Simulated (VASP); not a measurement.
# RbBr3 (P1) in VASP: single point with PBE

Aim: the single point of RbBr3 with PBE.

Program: VASP 6.6.1. These are calculated values, not measurements. Logs are shortened: lines on timing, memory, paths and dates and some standing lists are left out, and cuts for length are marked.

### 1 The cell of the first run

The typed cell holds 4 atoms: a = 7.186 Å, b = 7.186 Å, c = 7.186 Å, α = 143.36°, β = 143.36°, γ = 52.78°.

### 2 Single point, PBE (atoms moved at random)

INCAR

```
ALGO     = Normal         # electronic algorithm
EDIFF    = 1E-7           # SCF threshold, eV
ENCUT    = 520            # plane-wave cutoff, eV
GGA      = PE             # functional
ISIF     = 2              # what is computed and relaxed
ISMEAR   = -1             # smearing method
LASPH    = T              # aspherical terms in the spheres
LCHARG   = F              # write CHGCAR
LREAL    = F              # projectors in reciprocal space
LWAVE    = F              # write WAVECAR
NBANDS   = 23             # bands
NELM     = 80             # most SCF steps
PREC     = Accurate       # precision mode
SIGMA    = 0.05           # smearing width, eV
```

KPOINTS

```
k-points
0
Gamma
  8 8 8
```

POSCAR

```
RbBr3
1.0
   -2.2585671000      2.2585671000      6.4370042300
    2.2585671000     -2.2585671000      6.4370042300
    2.2585671000      2.2585671000     -6.4370042300
Rb Br
1 3
Direct
   -0.0003300000     -0.0126120000     -0.0081140000
    0.5032280000      0.5091500000      0.0140500000
    0.2586110000      0.7421660000      0.5009350000
    0.7467820000      0.2512390000      0.4994080000
```

Potentials or basis: VASP PAW PBE potentials, release 64 (Rb_sv, Br).

The run is started by

```
$ cat potpaw_PBE.64/Rb_sv/POTCAR potpaw_PBE.64/Br/POTCAR > POTCAR
$ mpirun -np 1 vasp_std > vasp.out
```

OUTCAR:

```text
EDIFF = 1E-7
   ENCUT = 520
   GGA = PE
   ISIF = 2
   ISMEAR = -1
   LASPH = T
   LREAL = F
   NELM = 80
   PREC = Accurate

 ion  position               nearest neighbor table
   1  1.000  0.987  0.992-   2 3.12   2 3.14   2 3.25   2 3.27   4 3.88   3 3.89   3 3.92   4 3.94
                             4 3.95   3 3.95   4 3.96   3 3.96
   2  0.503  0.509  0.014-   1 3.12   1 3.14   1 3.25   1 3.27
   3  0.259  0.742  0.501-   1 3.89   1 3.92   1 3.95   1 3.96
   4  0.747  0.251  0.499-   1 3.88   1 3.94   1 3.95   1 3.96

  LATTYP: Found a body centered tetragonal cell.
 ALAT       =     4.5171342000
 C/A-ratio  =     2.8500389605

  Lattice vectors:

 A1 = (  -2.2585671000,   2.2585671000,   6.4370042300)
 A2 = (   2.2585671000,  -2.2585671000,   6.4370042300)
 A3 = (   2.2585671000,   2.2585671000,  -6.4370042300)

Analysis of symmetry for initial positions (statically):
=====================================================================
 Subroutine PRICEL returns:
 Original cell was already a primitive cell.

 Routine SETGRP: Setting up the symmetry group for a
 body centered tetragonal supercell.

 Subroutine GETGRP returns: Found  1 space group operations
 (whereof  1 operations were pure point group operations)
 out of a pool of 16 trial point group operations.

The static configuration has the point symmetry C_1 .

Analysis of symmetry for dynamics (positions and initial velocities):
=====================================================================
 Subroutine PRICEL returns:
 Original cell was already a primitive cell.

 Routine SETGRP: Setting up the symmetry group for a
 body centered tetragonal supercell.

 Subroutine GETGRP returns: Found  1 space group operations
 (whereof  1 operations were pure point group operations)
 out of a pool of 16 trial point group operations.

The dynamic configuration has the point symmetry C_1 .

 Subroutine INISYM returns: Found  1 space group operations
 (whereof  1 operations are pure point group operations),
 and found     1 'primitive' translations

----------------------------------------------------------------------------------------

                                     Primitive cell

  volume of cell :     131.3439

  direct lattice vectors                    reciprocal lattice vectors
    -2.258567100  2.258567100  6.437004230     0.000000000  0.221379298  0.077675885
     2.258567100 -2.258567100  6.437004230     0.221379298  0.000000000  0.077675885
     2.258567100  2.258567100 -6.437004230     0.221379298  0.221379298  0.000000000

  length of vectors
     7.185908025  7.185908025  7.185908025     0.234611033  0.234611033  0.313077606

  position of ions in fractional coordinates (direct lattice)
     0.999670000  0.987388000  0.991886000
     0.503228000  0.509150000  0.014050000
     0.258611000  0.742166000  0.500935000
     0.746782000  0.251239000  0.499408000

  ion indices of the primitive-cell ions
   primitive index   ion index
                 1           1
                 2           2
                 3           3
                 4           4

----------------------------------------------------------------------------------------

 KPOINTS: k-points

Automatic generation of k-mesh.
 Grid dimensions read from file:
 generate k-points for:    8    8    8

 Generating k-lattice:

  Cartesian coordinates                     Fractional coordinates (reciprocal lattice)
     0.000000000  0.027672412  0.009709486     0.125000000  0.000000000  0.000000000
     0.027672412  0.000000000  0.009709486     0.000000000  0.125000000  0.000000000
     0.027672412  0.027672412  0.000000000     0.000000000  0.000000000  0.125000000

  Length of vectors
     0.029326379  0.029326379  0.039134701

  Shift w.r.t. Gamma in fractional coordinates (k-lattice)
     0.000000000  0.000000000  0.000000000

 Subroutine IBZKPT returns following result:
 ===========================================

 Found    260 irreducible k-points:

 Following reciprocal coordinates:
            Coordinates               Weight
  0.000000  0.000000  0.000000      1.000000
  0.125000 -0.000000  0.000000      2.000000
 -0.000000  0.125000  0.000000      2.000000
 -0.000000  0.125000 -0.125000      2.000000
  0.125000 -0.000000 -0.125000      2.000000
  0.250000 -0.000000  0.000000      2.000000
[... 16 lines left out ...]
 -0.000000  0.375000 -0.125000      2.000000
  0.125000  0.250000 -0.375000      2.000000
 [... further k-points ...]
   k-points           NKPTS =    260   k-points in BZ     NKDIM =    260   number of bands    NBANDS=     23
   number of dos      NEDOS =    301   number of ions     NIONS =      4
   total plane-waves  NPLWV = 157464
   dimension x,y,z NGX =    54 NGY =   54 NGZ =   54
   dimension x,y,z NGXF=   108 NGYF=  108 NGZF=  108
   ions per type =               1   3
   NGX,Y,Z   is equivalent  to a cutoff of  12.49, 12.49, 12.49 a.u.
   NGXF,Y,Z  is equivalent  to a cutoff of  24.99, 24.99, 24.99 a.u.
 SYSTEM =  unknown system
   PREC   = accura    normal or accurate (medium, high low for compatibility)
   ISTART =      0    job   : 0-new  1-cont  2-samecut
   ICHARG =      2    charge: 1-file 2-atom 10-const
   ISPIN  =      1    spin polarized calculation?
   LNONCOLLINEAR =      F non collinear calculations
   LSORBIT =      F    spin-orbit coupling
   LASPH  =      T    aspherical Exc in radial PAW
   ENCUT  =  520.0 eV  38.22 Ry    6.18 a.u.  13.36 13.36 13.36*2*pi/ulx,y,z
   NELM   =     80;   NELMIN=  2; NELMDL= -5     # of ELM steps
   EDIFF  = 0.1E-06   stopping-criterion for ELM
   LREAL  =      F    real-space projection
   EDIFFG = 0.1E-05   stopping-criterion for IOM
   NSW    =      0    number of steps for IOM
   IBRION =     -1    ionic relax: 0-MD 1-quasi-New 2-CG
   NFREE  =      0    steps in history (QN), initial steepest desc. (CG)
   ISIF   =      2    stress and relaxation
   ISYM   =      2    0-nonsym 1-usesym 2-fastsym
   POTIM  = 0.5000    time-step for ionic-motion
   TEBEG  =    0.0;   TEEND  =   0.0 temperature during run
   PSTRESS=    0.0 pullay stress
   NELECT =      30.0000    total number of electrons
   NUPDOWN=      -1.0000    fix difference up-down
   EMIN   =  10.00;   EMAX   =-10.00  energy-range for DOS
   EFERMI =   0.00;   METHOD = LEGACY
   ISMEAR =    -1;   SIGMA  =   0.05  broadening in eV -4-tet -1-fermi 0-gaus
   EFERMI_NEDOS =   21; number of points for ismear=-14 and -15
   IALGO  =     38    algorithm
   IMIX   =      4    mixing-type and parameters
     AMIX     =   0.40;   BMIX     =  1.00
     AMIX_MAG =   1.60;   BMIX_MAG =  1.00
  volume/ion in A,a.u.               =      32.84       221.59
  Fermi-wavevector in a.u.,A,eV,Ry     =   1.000719  1.891084 13.625388  1.001438
  Thomas-Fermi vector in A             =   2.133093
   LORBIT       =      0    0 simple, 1 ext, 2 COOP (PROOUT), +10 PAW based schemes
   GGA     = PE    functional components
   LHFCALC =     F    Hartree Fock is set to
   AEXX    =    0.0000 exact exchange contribution
   IVDW    =     0    specifies the selected vdW correction
   LEPSILON=     F    determine dielectric tensor
   LRPA    =     F    only Hartree local field effects (RPA)
 non-spin polarized calculation
  energy-cutoff  :      520.00
  volume of cell :      131.34
 maximum number of plane-waves:      3555
 NGX is ok and might be reduce to    54
   NGX = 27   NGY = 27   NGZ = 27

 number of electron      29.9999999 magnetization

 Free energy of the ion-electron system (eV)
  ---------------------------------------------------
  ext. energy  EPLUGINS =         0.00000000
  ---------------------------------------------------
  free energy    TOTEN  =        -8.27075362 eV

  energy without entropy =       -8.22646794  energy(sigma->0) =       -8.24861078

 E-fermi :  -0.3444     XC(G=0):  -8.1940

 val. band max:       -0.3443936000   @ k =  -0.0000   0.2500  -0.2500
 cond. band min:      -0.3443742955   @ k =   0.1250  -0.1250  -0.3750
 fundamental gap:      0.0000193045
 Fermi energy:        -0.3443837304

 k-point     1 :       0.0000    0.0000    0.0000
  band No.  band energies     occupation
      1     -24.7888      2.00000
      2     -14.8643      2.00000
      3     -13.4551      2.00000
      4     -12.8894      2.00000
      5      -9.0225      2.00000
      6      -8.9249      2.00000
[... 15 lines left out ...]
     22       8.6692      0.00000
     23       8.6833      0.00000

 k-point     2 :       0.1250   -0.0000    0.0000
  band No.  band energies     occupation
      1     -24.7873      2.00000
      2     -14.8169      2.00000
      3     -13.5141      2.00000
      4     -12.9080      2.00000
      5      -9.0152      2.00000
      6      -8.9174      2.00000
[... 15 lines left out ...]
     22       8.4229      0.00000
     23       8.6090      0.00000

 k-point     3 :      -0.0000    0.1250    0.0000
  band No.  band energies     occupation
      1     -24.7873      2.00000
      2     -14.8168      2.00000
      3     -13.5142      2.00000
      4     -12.9076      2.00000
      5      -9.0152      2.00000
      6      -8.9153      2.00000
[... 15 lines left out ...]
     22       8.4120      0.00000
     23       8.6031      0.00000
[... 495 lines left out ...]
 k-point    23 :      -0.0000    0.3750   -0.1250
  band No.  band energies     occupation
      1     -24.7824      2.00000
      2     -14.6400      2.00000
      3     -13.7152      2.00000
      4     -12.9526      2.00000
      5      -8.9887      2.00000
      6      -8.9594      2.00000
[... 15 lines left out ...]
     22       8.2890      0.00000
     23       9.3060      0.00000

 k-point    24 :       0.1250    0.2500   -0.3750
  band No.  band energies     occupation
      1     -24.7824      2.00000
      2     -14.6400      2.00000
      3     -13.7146      2.00000
      4     -12.9540      2.00000
      5      -8.9899      2.00000
      6      -8.9579      2.00000
[... 15 lines left out ...]
     22       8.3070      0.00000
     23       9.2760      0.00000

 [... further k-points ...]

------------------------ aborting loop because EDIFF is reached ----------------------------------------

  FORCE on cell =-STRESS in cart. coord.  units (eV):
  Direction    XX          YY          ZZ          XY          YZ          ZX
  --------------------------------------------------------------------------------------
  -------------------------------------------------------------------------------------
  Total        0.5010230      0.5500419      0.9428387      0.0337801     -0.0027172     -0.0068176
  in kB        6.1116500      6.7095989     11.5010693      0.4120615     -0.0331458     -0.0831635
  external PRESSURE =       8.1074394 kB  Pullay stress =       0.0000000 kB

 VOLUME and BASIS-vectors are now :
 -----------------------------------------------------------------------------
  energy-cutoff  :      520.00
  volume of cell :      131.34
      direct lattice vectors                 reciprocal lattice vectors
    -2.258567100  2.258567100  6.437004230     0.000000000  0.221379298  0.077675885
     2.258567100 -2.258567100  6.437004230     0.221379298  0.000000000  0.077675885
     2.258567100  2.258567100 -6.437004230     0.221379298  0.221379298  0.000000000

 POSITION                                       TOTAL-FORCE (eV/Angst)
 -----------------------------------------------------------------------------------
      2.21250      2.26798      6.40593         0.292632      0.029822      0.002237
      0.04511      0.01836      6.42624        -0.299806     -0.030104      0.014186
      2.22354      0.03925      3.21749         0.056372     -0.060134     -0.015227
      0.00873      2.24716      3.20957        -0.049198      0.060415     -0.001197
 -----------------------------------------------------------------------------------
    total drift:                               -0.000073      0.000034     -0.000074

  FREE ENERGIE OF THE ION-ELECTRON SYSTEM (eV)
  ---------------------------------------------------
  free  energy   TOTEN  =        -8.2707536153 eV

  energy  without entropy=       -8.2264679357  energy(sigma->0) =       -8.24861078
```

Run time: 24 min. Hardware: 1 thread of AMD EPYC 9R45 (Zen 5), shared host; peak memory 0.86 GiB.

What came out:

```yaml
Free_energy: -8.2708 eV
Pressure: 0.8 GPa
Largest_force: 0.302 eV/Å
Band_gap_on_the_k_mesh: zero (bands 15 and 16 overlap by 0.99 eV)
```

Forces in eV/Å, atoms in the order of the input:
```
Rb   0.293  0.030  0.002
Br  -0.300 -0.030  0.014
Br   0.056 -0.060 -0.015
Br  -0.049  0.060 -0.001
```

Levels at points of the mesh, in eV from the Fermi level:
| k point | band 11 | band 12 | band 13 | band 14 | band 15 | band 16 | band 17 | band 18 | band 19 | band 20 |
| --- | --- | --- | --- | --- | --- | --- | --- | --- | --- | --- |
| (0.00, 0.00, 0.00) | -0.75 | -0.27 | -0.26 | 0.07 | 0.31 | 0.32 | 5.30 | 6.36 | 6.84 | 7.39 |
| (0.50, 0.00, 0.00) | -1.66 | -1.53 | -1.45 | -0.98 | -0.64 | -0.05 | 7.60 | 7.80 | 8.59 | 8.89 |
| (0.00, 0.50, 0.00) | -1.63 | -1.54 | -1.45 | -0.97 | -0.65 | -0.06 | 7.60 | 7.81 | 8.57 | 8.92 |
| (0.00, 0.50, 0.50) | -1.74 | -1.54 | -1.46 | -0.97 | -0.65 | -0.07 | 7.52 | 7.83 | 8.55 | 9.04 |
| (0.50, 0.00, 0.50) | -1.72 | -1.54 | -1.46 | -0.96 | -0.66 | -0.07 | 7.53 | 7.84 | 8.54 | 9.04 |
| (0.50, 0.50, 0.00) | -1.51 | -0.46 | -0.40 | -0.12 | 0.79 | 0.80 | 6.49 | 6.60 | 8.16 | 8.29 |
| (0.00, 0.00, 0.50) | -1.51 | -0.46 | -0.40 | -0.12 | 0.79 | 0.80 | 6.49 | 6.61 | 8.16 | 8.29 |
| (0.50, 0.50, 0.50) | -0.69 | -0.60 | -0.19 | -0.19 | 0.26 | 0.28 | 5.86 | 6.24 | 6.94 | 7.55 |

Caveat: the cell differs from its parent crystal (atoms moved at random).
